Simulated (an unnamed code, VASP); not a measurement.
Two plane-wave programs on Sb

File INCAR:

```
SYSTEM = Sb
  PREC = Accurate
  ENCUT = 600
  EDIFF = 1E-6
  ISMEAR = 0
  SIGMA = 0.1
  LREAL = .False.
  LASPH = .True.
  NELM = 60
  ALGO = Normal
  ISIF = 3
  LWAVE = .False.
  LCHARG = .False.
  GGA = PE
  IBRION = 2
  NSW = 90
  EDIFFG = -0.04
```

The input KPOINTS:

```
regular mesh
0
Gamma
  4 4 4
  0 0 0
```

The input POSCAR:

```
Sb
1.0
   -2.7911526100      2.7911526100      2.7911526100
    2.7911526100     -2.7911526100      2.7911526100
    2.7911526100      2.7911526100     -2.7911526100
Sb
3
Direct
    0.0000000000      0.5000000000      0.5000000000
    0.5000000000      0.0000000000      0.5000000000
    0.5000000000      0.5000000000      0.0000000000
```

Input for the unnamed code:

```yaml
crystal:
  lattice:
    - [-2.79115261, 2.79115261, 2.79115261]
    - [2.79115261, -2.79115261, 2.79115261]
    - [2.79115261, 2.79115261, -2.79115261]
  atoms:
    - { symbol: Sb, position: [0.0, 0.5, 0.5] }
    - { symbol: Sb, position: [0.5, 0.0, 0.5] }
    - { symbol: Sb, position: [0.5, 0.5, 0.0] }
basis:
  ecutwfc: 420
kpoints:
  mp_grid: { grid: [4, 4, 4] }
hamiltonian:
  xc: pbe
scf:
  occupations: { method: gaussian, width: 0.1 }
  lower_state_search: "off"
output:
  forces: true
  stress: true
  eigenvalues: true
relax:
  adjacent_minimum: "off"
  f_tol: 0.04
  max_steps: 70
  cell: { stress_tol: 0.4 }
```

Alike in both runs: task relaxation of cell and atoms; functional PBE; k mesh 4 × 4 × 4; occupations gaussian, width 0.1 eV; no spin polarisation.

|  | VASP | unnamed code |
| --- | --- | --- |
| version | VASP 6.6.1 | unnamed code |
| potentials or method | VASP PAW PBE potentials, release 64 (Sb), cutoff 600 eV | scalar-relativistic, plane waves, PAW |
| valence electrons in the cell | 15 | 45 |

```tsv
	VASP	unnamed code	unnamed code less VASP
gap on the k mesh at the Fermi level, each at its own relaxed structure (eV)	none	none	-
relaxed volume (Å³/atom)	35.03	34.99	-0.043
relaxed cell length with the largest relative difference (Å)	5.149	5.147	-0.0021
```

A gap of «none» marks a metal or a gap that the smearing closes. VASP's potentials hold 15 valence electrons a cell and the unnamed code's 45, so a difference there can come from the potentials and not from the codes.

The k mesh is coarse, so the values compare programs but aren't converged. Neither program's run includes spin-orbit coupling. Noted on VASP's run: the volume moved by over 15 %.

How long it took:

|  | unnamed code | VASP |
| --- | --- | --- |
| wall time | 4.3 s | not given |
| run on | 1 thread | 1 core |
| processor | Intel Xeon 6975P-C (Granite Rapids) | Intel Xeon 8259CL |
| launch command | `dft run input.yaml --threads 1 --pin off --max-ram 2560MiB --backend cpu --events-out ev --progress --plain --runs-dir out` | `mpirun -np 1 vasp_std > vasp.out` |

Each time is that of a single run on a shared host, so it is rough. The unnamed code's time covers its whole relaxation, of 6 steps. The unnamed code was a development build.
